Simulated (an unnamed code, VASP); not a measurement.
FeS2 in VASP and in the unnamed code

```
Fe S
1.0
     4.44740    0.00000    0.00000
     0.00000    5.42870    0.00000
     0.00000    0.00000    3.38520
Fe S
2 4
Direct
  0.00000 0.00000 0.00000
  0.50000 0.50000 0.50000
  0.19990 0.37804 0.00000
  0.80010 0.62196 0.00000
  0.69990 0.12196 0.50000
  0.30010 0.87804 0.50000
```

Alike in both runs: task single point; functional PBE; k mesh 5 × 4 × 7; occupations fermi-dirac, width 0.05 eV; collinear spin; Hubbard terms Fe d U = 5.3 eV.

|  | VASP | unnamed code |
| --- | --- | --- |
| version | VASP 6.6.1 | unnamed code |
| potentials or method | VASP PAW PBE potentials, release 64 (Fe, S) | PAW, plane waves, scalar-relativistic |
| plane-wave cutoff (eV) | 600 | 420 |
| valence electrons in the cell | 40 | 56 |

The unnamed code gave:

```
rms of the force components (eV/Å)                            : 0.904
net moment per atom (μB)                                      : 1.07
size of the moment on the site where the two differ most (μB) : 2.98
```

Question: Estimate VASP's values.

Answer: rms of the force components (eV/Å): 0.919; net moment per atom (μB): 1.13; size of the moment on the site where the two differ most (μB): 3.33.

Site moments also hang on the region over which each program counts them. The programs project onto different local orbitals, so the same U acts differently, and such runs can settle in different states. Atom by atom the forces differ by 0.047 eV/Å (rms over components). VASP's potentials hold 40 valence electrons a cell and the unnamed code's 56, so a difference there can come from the potentials and not from the codes. The unnamed code's warnings: filled band counts differ across k points.
